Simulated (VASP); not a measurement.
Here is a VASP 6.6.1 calculation.

The input INCAR:

```
SYSTEM = CoSi
PREC = Accurate ; ENCUT = 600
EDIFF = 1E-7 ; ISMEAR = -1
SIGMA = 0.08 ; LREAL = .False.
LASPH = .True. ; NELM = 60
ALGO = Normal ; ISIF = 3
LWAVE = .False. ; LCHARG = .False.
GGA = PE ; IBRION = 2
NSW = 60 ; EDIFFG = -0.005
PSTRESS = 680.0
```

Contents of KPOINTS:

```
Automatic mesh
0
Gamma
  16 16 14
  0 0 0
```

POSCAR

```
CoSi
1.0
    2.8563884461      0.0000000000      0.0000000000
   -1.4281942231      2.4737049574      0.0000000000
    0.0000000000      0.0000000000      2.7992606772
Co Si
1 1
Direct
    0.0000000000      0.0000000000      0.0000000000
    0.3333333333      0.6666666667      0.5000000000
```

Potentials or basis: VASP PAW PBE potentials, release 64 (Co, Si).

Run with:

```sh
$ cat potpaw_PBE.64/Co/POTCAR potpaw_PBE.64/Si/POTCAR > POTCAR
$ mpirun -np 1 vasp_std > vasp.out
```

Task: What does it give for the band gap on the k mesh?

Result: Zero (an odd number of electrons rules out a gap without spin polarisation).

Task: Predict the space group after relaxing (to 0.1 Å).

Result: P-6m2 (No. 187).

Task: Predict the relaxed cell.

Result: a = 2.490 Å, b = 2.490 Å, c = 3.383 Å, α = 90.00°, β = 90.00°, γ = 120.00°.

Task: Predict the relaxed volume.

Result: 9.09 Å³/atom.

Step by step:
```csv
step,energy change (eV),largest force (eV/Å),pressure (GPa),volume (Å³)
1,0.0000,0.0000,57.22,19.78
2,0.8066,0.0000,101.95,17.92
3,0.3248,0.0000,75.84,18.91
4,0.3577,0.0000,79.88,18.61
5,0.4264,0.0000,96.17,17.60
6,2.4730,0.0000,185.79,15.09
7,0.5690,0.0000,107.55,17.08
8,0.7375,0.0000,117.05,16.72
9,0.7098,0.0000,115.24,16.74
10,0.6708,0.0000,110.79,16.77
11,0.5924,0.0000,106.65,16.89
12,0.3731,0.0000,94.87,17.23
13,0.0009,0.0000,73.97,17.94
14,-0.0980,0.0000,68.15,18.16
15,-0.1101,0.0000,67.44,18.19
16,-0.1077,0.0000,67.59,18.18
17,-0.1044,0.0000,67.81,18.18
18,-0.0980,0.0000,68.25,18.16
19,-0.0996,0.0000,68.15,18.16
20,-0.1001,0.0000,68.12,18.17
21,-0.1017,0.0000,68.04,18.17
22,-0.1049,0.0000,67.93,18.18
23,-0.1030,0.0000,68.02,18.17
```

Caveat: the cell is relaxed towards a set pressure, so the run minimises the enthalpy, not the energy; a cell axis changed by over 15 % at a fixed basis, so the end point is rough; the run has no spin polarisation. Spin polarisation is off, so any magnetic state and its effect on volume and gap are missing.

Cost: the PBE cell relaxation behind this (2 atoms in its input) took 12 min on one MPI rank of Intel Xeon Platinum 8175M (Skylake/Cascade Lake). The host was shared with other jobs, which can slow a run.
